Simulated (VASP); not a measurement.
CsI, 2 atoms in the cell. The structure is cubic, space group Fm-3m (No. 225). The conventional cell has a = 7.810 Å, b = 7.810 Å, c = 7.810 Å, α = 90.00°, β = 90.00°, γ = 90.00°. Cs (site symmetry m-3m) has 6 I at 3.91 Å within 5.1 Å. Within 5.1 Å of I (site symmetry m-3m) lie 6 Cs at 3.91 Å. 

* Program: VASP 6.6.1
* Task: single point
* Functional: LDA
* Potentials or basis: VASP PAW LDA potentials, release 64 (Cs_sv, I)
* Cutoff: 500 eV
* k mesh: 6 × 6 × 6
* Occupations: gaussian, width 0.05 eV
* Spin: no spin polarisation
* Dipole correction: no
* Further INCAR settings: ALGO = Normal; EDIFF = 1e-06; NBANDS = 15

Potentials or basis: VASP PAW LDA potentials, release 64 (Cs_sv, I).

Command:

```sh
$ cat potpaw_LDA.64/Cs_sv/POTCAR potpaw_LDA.64/I/POTCAR > POTCAR
$ mpirun -np 1 vasp_std > vasp.out
```

Hardware: 1 thread of AMD EPYC 7R43 64-Core Processor (Zen 3) (shared host).

Estimate the wall time of this run.

It took 24 s on 1 thread of AMD EPYC 7R43 64-Core Processor (Zen 3), with other jobs on the host, peak memory 0.16 GiB. Counts: scf iterations 12, k points 16.
